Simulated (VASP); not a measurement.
A run of VASP 6.6.1:

Contents of INCAR:

```
  PREC = Accurate
  ENCUT = 400
  EDIFF = 1E-6
  ISMEAR = -1
  SIGMA = 0.01
  LREAL = Auto
  LASPH = T
  NELM = 120
  ALGO = Normal
  ISIF = 2
  LWAVE = F
  LCHARG = F
  GGA = PS
  NELECT = 456.0
  NBANDS = 258
  GGA_COMPAT = F
```

The input KPOINTS:

```
Automatic mesh
0
Gamma
  1 1 1
  0.25 0.25 0.25
```

POSCAR

```
ZrMo16S36
1.0
    9.3669868000      0.0000000800      0.0000000000
   -4.6834934700      8.1120484800      0.0000000000
    0.0000000000      0.0000000000     12.0827026900
Mo Zr S
16 1 36
Direct
    0.2204690100      0.1117324900      0.2500807600
    0.2200022100      0.4453957200      0.2501168600
    0.1045059800      0.5456140100      0.7497001700
    0.2194659200      0.7784921100      0.2500697400
    0.1127283600      0.8914004200      0.7518594100
    0.5538437400      0.1122365700      0.2501833000
    0.4492498900      0.2101322100      0.7512415300
    0.5533989700      0.4449330400      0.2499874300
    0.5537871700      0.7784622500      0.2501761600
    0.4504885200      0.8928940100      0.7499174500
    0.8866971100      0.1114895500      0.2501799300
    0.7729234700      0.2155021300      0.7492968700
    0.8869734800      0.4452603400      0.2502179400
    0.7810453400      0.5544587300      0.7498409600
    0.8870471200      0.7786425300      0.2502016700
    0.7846619100      0.8966657400      0.7490529400
    0.4274837400      0.5410978600      0.7491817500
    0.2252146400      0.1212819800      0.6299031600
    0.1093470800      0.2225145100      0.3813433700
    0.2303968900      0.1129558000      0.8813081200
    0.1093263200      0.2223769400      0.1189813100
    0.2126275100      0.4472832200      0.6045861600
    0.1096527900      0.5562343700      0.3816374500
    0.2135743200      0.4446203700      0.8933493700
    0.1092860400      0.5559895700      0.1184300500
    0.2220253300      0.7755017900      0.6241444200
    0.1096057100      0.8899982500      0.3818298400
    0.2226204900      0.7728647900      0.8765750900
    0.1096711800      0.8901578000      0.1181883200
    0.5556420600      0.1066748100      0.6138655300
    0.4425368600      0.2223325900      0.3820594400
    0.5584558800      0.1058034400      0.8864129200
    0.4422255200      0.2220119800      0.1182398700
    0.5588747600      0.4343360900      0.6174582900
    0.4424623700      0.5556035200      0.3814734900
    0.5585601200      0.4348216100      0.8818122300
    0.4420656000      0.5561117400      0.1184971400
    0.5587642600      0.7808905400      0.6173428000
    0.4424528000      0.8889465000      0.3813539800
    0.5595697400      0.7804457200      0.8815525100
    0.4426261400      0.8892543100      0.1187793100
    0.8913932400      0.1146863000      0.6207123400
    0.7762086100      0.2221651800      0.3818711300
    0.8982822600      0.1175604100      0.8736351300
    0.7761931200      0.2226539200      0.1185253600
    0.8871906700      0.4414705400      0.6187629400
    0.7756020400      0.5559748000      0.3815902400
    0.8872077300      0.4407487600      0.8809935800
    0.7764196100      0.5562664000      0.1188516500
    0.8926464400      0.7802074400      0.6195473700
    0.7762911100      0.8895833300      0.3817785800
    0.8903992900      0.7788794800      0.8808175100
    0.7761874800      0.8896143300      0.1186051300
```

Potentials or basis: VASP PAW PBE potentials, release 64 (Mo_sv, Zr_sv, S).

The run is started by

```bash
$ cat potpaw_PBE.64/Mo_sv/POTCAR potpaw_PBE.64/Zr_sv/POTCAR potpaw_PBE.64/S/POTCAR > POTCAR
$ mpirun -np 1 vasp_std > vasp.out
```

Hardware: 1 thread of Intel(R) Xeon(R) Platinum 8488C (Sapphire Rapids), on a shared host.

Task: Estimate the wall time of this run.

Result: Wall time 35 min on 1 thread of Intel(R) Xeon(R) Platinum 8488C (Sapphire Rapids) (shared host), peak memory 1.1 GiB. Counts: scf iterations 21, k points 6.
